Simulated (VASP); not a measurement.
# Al2O3 (P-3m1) in VASP: further runs

Al2O3 is run at these levels: LDA; tasks: single point.

All numbers are computed with VASP 6.6.1; they aren't measurements. Logs are shortened: lines on timing, memory, paths and dates and some standing lists are left out, and cuts for length are marked.

## (1) The cell of the first run

The structure is trigonal, space group P-3m1 (No. 164). Conventional cell: a = 2.776 Å, b = 2.776 Å, c = 7.575 Å, α = 90.00°, β = 90.00°, γ = 120.00°. Al (site symmetry 3m) has 4 O at 1.68 to 1.71 Å within 2.2 Å. O (site symmetry 3m) has 3 Al at 1.71 Å within 2.3 Å. Within 2.2 Å of O (site symmetry -3m) lie 2 Al at 1.68 Å.

## (2) Single point, LDA (strain -0.080 along x and y, +0.000 along z)

INCAR reads:

```
SYSTEM = Al2O3
PREC = Accurate
ENCUT = 1340
EDIFF = 1E-6
ISMEAR = 0
SIGMA = 0.05
LREAL = .FALSE.
LASPH = .TRUE.
NELM = 120
ALGO = Normal
ISIF = 2
LWAVE = .FALSE.
LCHARG = .FALSE.
NBANDS = 20
GGA_COMPAT = .FALSE.
```

KPOINTS reads:

```
regular mesh
0
G
  12 12 4
  0 0 0
```

POSCAR reads:

```
Al2O3
1.0
    2.7760839405      0.0000000000      0.0000000000
   -1.3880419702      2.4041592155      0.0000000000
    0.0000000000      0.0000000000      7.5746360022
Al O
2 3
Direct
    0.0000000000      0.0000000000      0.2779510000
    0.0000000000      0.0000000000      0.7220490000
    0.3333333333      0.6666666667      0.1994540000
    0.6666666667      0.3333333333      0.8005460000
    0.0000000000      0.0000000000      0.5000000000
```

Potentials or basis: VASP PAW LDA potentials, release 64 (Al, O_h).

Started as:

```
cat potpaw_LDA.64/Al/POTCAR potpaw_LDA.64/O_h/POTCAR > POTCAR
mpirun -np 1 vasp_std > vasp.out
```

OUTCAR:

```text
SYSTEM = Al2O3
   PREC = Accurate
   ENCUT = 1340
   EDIFF = 1E-6
   ISMEAR = 0
   LREAL = .FALSE.
   LASPH = .TRUE.
   NELM = 120
   ISIF = 2

 ion  position               nearest neighbor table
   1  0.000  0.000  0.278-   5 1.68   3 1.71   3 1.71   3 1.71   2 3.36
   2  0.000  0.000  0.722-   5 1.68   4 1.71   4 1.71   4 1.71   1 3.36
   3  0.333  0.667  0.199-   1 1.71   1 1.71   1 1.71
   4  0.667  0.333  0.801-   2 1.71   2 1.71   2 1.71
   5  0.000  0.000  0.500-   1 1.68   2 1.68

  LATTYP: Found a hexagonal cell.
 ALAT       =     2.7760839405
 C/A-ratio  =     2.7285327694

  Lattice vectors:

 A1 = (   2.7760839405,   0.0000000000,   0.0000000000)
 A2 = (  -1.3880419702,   2.4041592155,   0.0000000000)
 A3 = (   0.0000000000,   0.0000000000,   7.5746360022)

Analysis of symmetry for initial positions (statically):
=====================================================================
 Subroutine PRICEL returns:
 Original cell was already a primitive cell.

 Routine SETGRP: Setting up the symmetry group for a
 hexagonal supercell.

 Subroutine GETGRP returns: Found 12 space group operations
 (whereof 12 operations were pure point group operations)
 out of a pool of 24 trial point group operations.

The static configuration has the point symmetry D_3d.

Analysis of symmetry for dynamics (positions and initial velocities):
=====================================================================
 Subroutine PRICEL returns:
 Original cell was already a primitive cell.

 Routine SETGRP: Setting up the symmetry group for a
 hexagonal supercell.

 Subroutine GETGRP returns: Found 12 space group operations
 (whereof 12 operations were pure point group operations)
 out of a pool of 24 trial point group operations.

The dynamic configuration has the point symmetry D_3d.

 Subroutine INISYM returns: Found 12 space group operations
 (whereof 12 operations are pure point group operations),
 and found     1 'primitive' translations

----------------------------------------------------------------------------------------

                                     Primitive cell

  volume of cell :      50.5542

  direct lattice vectors                    reciprocal lattice vectors
     2.776083940  0.000000000  0.000000000     0.360219655  0.207972915  0.000000000
    -1.388041970  2.404159216  0.000000000     0.000000000  0.415945830  0.000000000
     0.000000000  0.000000000  7.574636002     0.000000000  0.000000000  0.132019545

  length of vectors
     2.776083940  2.776083940  7.574636002     0.415945830  0.415945830  0.132019545

  position of ions in fractional coordinates (direct lattice)
     0.000000000  0.000000000  0.277951000
     0.000000000  0.000000000  0.722049000
     0.333333333  0.666666667  0.199454000
     0.666666667  0.333333333  0.800546000
     0.000000000  0.000000000  0.500000000

  ion indices of the primitive-cell ions
   primitive index   ion index
                 1           1
                 2           2
                 3           3
                 4           4
                 5           5

----------------------------------------------------------------------------------------

 KPOINTS: regular mesh

Automatic generation of k-mesh.
 Grid dimensions read from file:
 generate k-points for:   12   12    4

 Generating k-lattice:

  Cartesian coordinates                     Fractional coordinates (reciprocal lattice)
     0.030018305  0.017331076  0.000000000     0.083333333  0.000000000  0.000000000
     0.000000000  0.034662152  0.000000000     0.000000000  0.083333333  0.000000000
     0.000000000  0.000000000  0.033004886     0.000000000  0.000000000  0.250000000

  Length of vectors
     0.034662152  0.034662152  0.033004886

  Shift w.r.t. Gamma in fractional coordinates (k-lattice)
     0.000000000  0.000000000  0.000000000

 Subroutine IBZKPT returns following result:
 ===========================================

 Found     69 irreducible k-points:

 Following reciprocal coordinates:
            Coordinates               Weight
  0.000000  0.000000  0.000000      1.000000
  0.083333  0.000000  0.000000      6.000000
  0.166667  0.000000  0.000000      6.000000
  0.250000  0.000000  0.000000      6.000000
  0.333333  0.000000  0.000000      6.000000
  0.416667  0.000000  0.000000      6.000000
[... 16 lines left out ...]
  0.166667  0.000000  0.250000      6.000000
  0.000000  0.166667  0.250000      6.000000
 [... further k-points ...]
   k-points           NKPTS =     69   k-points in BZ     NKDIM =     69   number of bands    NBANDS=     20
   number of dos      NEDOS =    301   number of ions     NIONS =      5
   total plane-waves  NPLWV = 116640
   dimension x,y,z NGX =    36 NGY =   36 NGZ =   90
   dimension x,y,z NGXF=    72 NGYF=   72 NGZF=  180
   ions per type =               2   3
   NGX,Y,Z   is equivalent  to a cutoff of  21.56, 21.56, 19.75 a.u.
   NGXF,Y,Z  is equivalent  to a cutoff of  43.12, 43.12, 39.51 a.u.
 SYSTEM =  Al2O3
   PREC   = accura    normal or accurate (medium, high low for compatibility)
   ISTART =      0    job   : 0-new  1-cont  2-samecut
   ICHARG =      2    charge: 1-file 2-atom 10-const
   ISPIN  =      1    spin polarized calculation?
   LNONCOLLINEAR =      F non collinear calculations
   LSORBIT =      F    spin-orbit coupling
   LASPH  =      T    aspherical Exc in radial PAW
   ENCUT  = 1340.0 eV  98.49 Ry    9.92 a.u.   8.29  8.29 22.61*2*pi/ulx,y,z
   NELM   =    120;   NELMIN=  2; NELMDL= -5     # of ELM steps
   EDIFF  = 0.1E-05   stopping-criterion for ELM
   LREAL  =      F    real-space projection
   EDIFFG = 0.1E-04   stopping-criterion for IOM
   NSW    =      0    number of steps for IOM
   IBRION =     -1    ionic relax: 0-MD 1-quasi-New 2-CG
   NFREE  =      0    steps in history (QN), initial steepest desc. (CG)
   ISIF   =      2    stress and relaxation
   ISYM   =      2    0-nonsym 1-usesym 2-fastsym
   POTIM  = 0.5000    time-step for ionic-motion
   TEBEG  =    0.0;   TEEND  =   0.0 temperature during run
   PSTRESS=    0.0 pullay stress
   NELECT =      24.0000    total number of electrons
   NUPDOWN=      -1.0000    fix difference up-down
   EMIN   =  10.00;   EMAX   =-10.00  energy-range for DOS
   EFERMI =   0.00;   METHOD = LEGACY
   ISMEAR =     0;   SIGMA  =   0.05  broadening in eV -4-tet -1-fermi 0-gaus
   EFERMI_NEDOS =   21; number of points for ismear=-14 and -15
   IALGO  =     38    algorithm
   IMIX   =      4    mixing-type and parameters
     AMIX     =   0.40;   BMIX     =  1.00
     AMIX_MAG =   1.60;   BMIX_MAG =  1.00
  volume/ion in A,a.u.               =      10.11        68.23
  Fermi-wavevector in a.u.,A,eV,Ry     =   1.277103  2.413375 22.191007  1.630993
  Thomas-Fermi vector in A             =   2.409722
   LORBIT       =      0    0 simple, 1 ext, 2 COOP (PROOUT), +10 PAW based schemes
   GGA     = CA    functional components
   LHFCALC =     F    Hartree Fock is set to
   AEXX    =    0.0000 exact exchange contribution
   IVDW    =     0    specifies the selected vdW correction
   LEPSILON=     F    determine dielectric tensor
   LRPA    =     F    only Hartree local field effects (RPA)
 non-spin polarized calculation
 Gauss-broadening in eV      SIGMA  =   0.05
  energy-cutoff  :     1340.00
  volume of cell :       50.55
 maximum number of plane-waves:      5664
 NGX is ok and might be reduce to    36

 number of electron      23.9999997 magnetization

 Free energy of the ion-electron system (eV)
  ---------------------------------------------------
  ext. energy  EPLUGINS =         0.00000000
  ---------------------------------------------------
  free energy    TOTEN  =       -38.98220450 eV

  energy without entropy =      -38.98220450  energy(sigma->0) =      -38.98220450

 E-fermi :   6.7232     XC(G=0): -10.9666

 val. band max:        6.4143290774   @ k =   0.0000   0.0000   0.0000
 cond. band min:       8.8409721701   @ k =   0.0000   0.0000   0.0000
 fundamental gap:      2.4266430927
 Fermi energy:         6.7232222527

 k-point     1 :       0.0000    0.0000    0.0000
  band No.  band energies     occupation
      1     -15.3028      2.00000
      2     -15.1257      2.00000
      3     -11.1633      2.00000
      4      -1.1083      2.00000
      5      -0.2549      2.00000
      6       1.2341      2.00000
[... 12 lines left out ...]
     19      19.4075      0.00000
     20      19.6322      0.00000

 k-point     2 :       0.0833    0.0000    0.0000
  band No.  band energies     occupation
      1     -15.2240      2.00000
      2     -15.0522      2.00000
      3     -11.1058      2.00000
      4      -1.0335      2.00000
      5      -0.1979      2.00000
      6       0.8928      2.00000
[... 12 lines left out ...]
     19      19.1847      0.00000
     20      19.6057      0.00000

 k-point     3 :       0.1667    0.0000    0.0000
  band No.  band energies     occupation
      1     -15.0005      2.00000
      2     -14.8446      2.00000
      3     -10.9446      2.00000
      4      -0.9022      2.00000
      5      -0.1793      2.00000
      6       0.1857      2.00000
[... 12 lines left out ...]
     19      18.7293      0.00000
     20      20.0718      0.00000

 k-point     4 :       0.2500    0.0000    0.0000
  band No.  band energies     occupation
      1     -14.6722      2.00000
      2     -14.5429      2.00000
      3     -10.7144      2.00000
      4      -1.3133      2.00000
      5      -1.0182      2.00000
      6       0.0144      2.00000
[... 12 lines left out ...]
     19      18.7902      0.00000
     20      19.7138      0.00000

 k-point     5 :       0.3333    0.0000    0.0000
  band No.  band energies     occupation
      1     -14.3102      2.00000
      2     -14.2171      2.00000
      3     -10.4723      2.00000
      4      -2.1302      2.00000
      5      -1.9325      2.00000
      6       0.3387      2.00000
[... 12 lines left out ...]
     19      18.0409      0.00000
     20      19.6817      0.00000

 k-point     6 :       0.4167    0.0000    0.0000
  band No.  band energies     occupation
      1     -14.0146      2.00000
      2     -13.9635      2.00000
      3     -10.2876      2.00000
      4      -2.7498      2.00000
      5      -2.5789      2.00000
      6       0.4830      2.00000
[... 12 lines left out ...]
     19      17.8734      0.00000
     20      19.7466      0.00000

 k-point     7 :       0.5000    0.0000    0.0000
  band No.  band energies     occupation
      1     -13.8930      2.00000
      2     -13.8723      2.00000
      3     -10.2186      2.00000
      4      -2.9764      2.00000
      5      -2.8126      2.00000
      6       0.4795      2.00000
[... 12 lines left out ...]
     19      17.8455      0.00000
     20      19.7678      0.00000
[... 277 lines left out ...]
 k-point    20 :       0.0000    0.0000    0.2500
  band No.  band energies     occupation
      1     -15.2781      2.00000
      2     -15.1529      2.00000
      3     -11.1575      2.00000
      4      -1.3755      2.00000
      5       0.2190      2.00000
      6       1.2338      2.00000
[... 12 lines left out ...]
     19      19.3304      0.00000
     20      19.7247      0.00000

 k-point    21 :       0.0833    0.0000    0.2500
  band No.  band energies     occupation
      1     -15.2001      2.00000
      2     -15.0785      2.00000
      3     -11.1004      2.00000
      4      -1.2807      2.00000
      5       0.2403      2.00000
      6       0.8880      2.00000
[... 12 lines left out ...]
     19      19.1270      0.00000
     20      19.5211      0.00000

 k-point    22 :       0.0000    0.0833    0.2500
  band No.  band energies     occupation
      1     -15.2000      2.00000
      2     -15.0787      2.00000
      3     -11.1004      2.00000
      4      -1.2816      2.00000
      5       0.2315      2.00000
      6       0.8895      2.00000
[... 12 lines left out ...]
     19      19.2124      0.00000
     20      19.5749      0.00000

 k-point    23 :       0.1667    0.0000    0.2500
  band No.  band energies     occupation
      1     -14.9791      2.00000
      2     -14.8679      2.00000
      3     -10.9405      2.00000
      4      -1.0422      2.00000
      5      -0.1021      2.00000
      6       0.0935      2.00000
[... 12 lines left out ...]
     19      18.6641      0.00000
     20      20.0213      0.00000

 k-point    24 :       0.0000    0.1667    0.2500
  band No.  band energies     occupation
      1     -14.9782      2.00000
      2     -14.8689      2.00000
      3     -10.9403      2.00000
      4      -1.0517      2.00000
      5      -0.1489      2.00000
      6       0.1008      2.00000
[... 12 lines left out ...]
     19      18.8015      0.00000
     20      20.1050      0.00000

 [... further k-points ...]

------------------------ aborting loop because EDIFF is reached ----------------------------------------

  FORCE on cell =-STRESS in cart. coord.  units (eV):
  Direction    XX          YY          ZZ          XY          YZ          ZX
  --------------------------------------------------------------------------------------
  -------------------------------------------------------------------------------------
  Total       12.9324241     12.9324241     -0.9603382      0.0000000      0.0000000      0.0000000
  in kB      409.8575451    409.8575451    -30.4352733      0.0000000      0.0000000      0.0000000
  external PRESSURE =     263.0932723 kB  Pullay stress =       0.0000000 kB

 VOLUME and BASIS-vectors are now :
 -----------------------------------------------------------------------------
  energy-cutoff  :     1340.00
  volume of cell :       50.55
      direct lattice vectors                 reciprocal lattice vectors
     2.776083940  0.000000000  0.000000000     0.360219655  0.207972915  0.000000000
    -1.388041970  2.404159216  0.000000000     0.000000000  0.415945830  0.000000000
     0.000000000  0.000000000  7.574636002     0.000000000  0.000000000  0.132019545

 POSITION                                       TOTAL-FORCE (eV/Angst)
 -----------------------------------------------------------------------------------
      0.00000      0.00000      2.10538         0.000000      0.000000      2.267309
      0.00000      0.00000      5.46926         0.000000      0.000000     -2.267309
     -0.00000      1.60277      1.51079        -0.000000      0.000000     -1.520077
      1.38804      0.80139      6.06384        -0.000000      0.000000      1.520077
      0.00000      0.00000      3.78732         0.000000      0.000000      0.000000
 -----------------------------------------------------------------------------------
    total drift:                               -0.000000     -0.000000      0.000000

  FREE ENERGIE OF THE ION-ELECTRON SYSTEM (eV)
  ---------------------------------------------------
  free  energy   TOTEN  =       -38.9822044986 eV

  energy  without entropy=      -38.9822044986  energy(sigma->0) =      -38.98220450
```

Wall time 2.1 min (1 thread of Intel Xeon 6975P-C (Granite Rapids), shared host); peak memory 0.41 GiB.

Results:

```yaml
Free_energy: -38.9822 eV
Pressure: 26.3 GPa
Largest_force: 2.267 eV/Å
Band_gap_on_the_k_mesh: 2.43 eV
```

Forces in eV/Å, atoms in the order of the input:
```
Al   0.000  0.000  2.267
Al   0.000  0.000 -2.267
O    0.000  0.000 -1.520
O    0.000  0.000  1.520
O    0.000  0.000  0.000
```

Levels at points of the mesh, in eV from the valence-band top:
| k point | band 9 | band 10 | band 11 | band 12 | band 13 | band 14 | band 15 | band 16 |
| --- | --- | --- | --- | --- | --- | --- | --- | --- |
| (0.00, 0.00, 0.00) | -5.17 | -3.74 | 0.00 | 0.00 | 2.43 | 4.80 | 7.03 | 10.02 |
| (0.50, 0.00, 0.00) | -4.89 | -4.41 | -3.12 | -0.75 | 3.56 | 5.59 | 8.29 | 9.13 |
| (0.00, 0.00, 0.50) | -5.17 | -4.41 | 0.00 | 0.00 | 3.50 | 3.57 | 8.12 | 8.27 |
| (0.50, 0.00, 0.50) | -5.14 | -4.39 | -3.05 | -0.75 | 4.04 | 4.92 | 8.15 | 8.57 |

Caveat: the cell differs from its parent crystal (strain -0.080 along x and y, +0.000 along z); the stress differs along the axes, from -3 to 41 GPa; forces of over 1 eV/Å act on the atoms, so gaps and moduli don't describe the material at rest. A k mesh can miss the band edges.

## (3) Single point, LDA (strain -0.080 along x and y, +0.080 along z)

INCAR reads:

```
ALGO = Normal ; EDIFF = 1E-6
ENCUT = 1340 ; GGA = CA
GGA_COMPAT = False ; ISIF = 2
ISMEAR = 0 ; LASPH = True
LCHARG = True ; LELF = True
LREAL = False ; LVHAR = True
LWAVE = False ; NBANDS = 20
NELM = 120 ; PREC = Accurate
SIGMA = 0.05
```

KPOINTS reads:

```
k-points
0
Gamma
  12 12 4
```

POSCAR: that of step 2 with these lines changed.

```diff
@@ -4,3 +4,3 @@
    -1.3880419702      2.4041592155      0.0000000000
-    0.0000000000      0.0000000000      7.5746360022
+    0.0000000000      0.0000000000      8.1806068824
 Al O
```

Potentials or basis: VASP PAW LDA potentials, release 64 (Al, O_h).

Started as:

```
cat potpaw_LDA.64/Al/POTCAR potpaw_LDA.64/O_h/POTCAR > POTCAR
mpirun -np 1 vasp_std > vasp.out
```

Run time: 4.5 min. Hardware: 1 thread of AMD EPYC 7R13 (Zen 3), shared host; peak memory 0.4 GiB.

It converged, with:

```yaml
Free_energy: -38.4126 eV
Pressure: 10.2 GPa
Largest_force: 4.457 eV/Å
Band_gap_on_the_k_mesh: 0.88 eV
```

Forces on the atoms (eV/Å):
```
Al   0.000  0.000  4.457
Al   0.000  0.000 -4.457
O    0.000  0.000 -0.708
O    0.000  0.000  0.708
O    0.000  0.000  0.000
```

Stress tensor (GPa, compression positive):
```
 34.61   0.00   0.00
  0.00  34.61   0.00
  0.00   0.00 -38.49
```

Levels at points of the mesh, in eV from the valence-band top:
| k point | band 10 | band 11 | band 12 | band 13 | band 14 | band 15 |
| --- | --- | --- | --- | --- | --- | --- |
| (0.00, 0.00, 0.00) | -4.61 | 0.00 | 0.00 | 0.88 | 3.32 | 5.35 |
| (0.50, 0.00, 0.00) | -4.64 | -3.61 | -0.76 | 2.30 | 4.05 | 7.03 |
| (0.00, 0.00, 0.50) | -5.04 | 0.00 | 0.00 | 1.75 | 2.24 | 6.35 |
| (0.50, 0.00, 0.50) | -4.62 | -3.59 | -0.76 | 2.59 | 3.65 | 6.43 |

Caveat: the cell differs from its parent crystal (strain -0.080 along x and y, +0.080 along z); the stress differs along the axes, from -38 to 35 GPa; forces of over 1 eV/Å act on the atoms, so gaps and moduli don't describe the material at rest. A k mesh can miss the band edges.
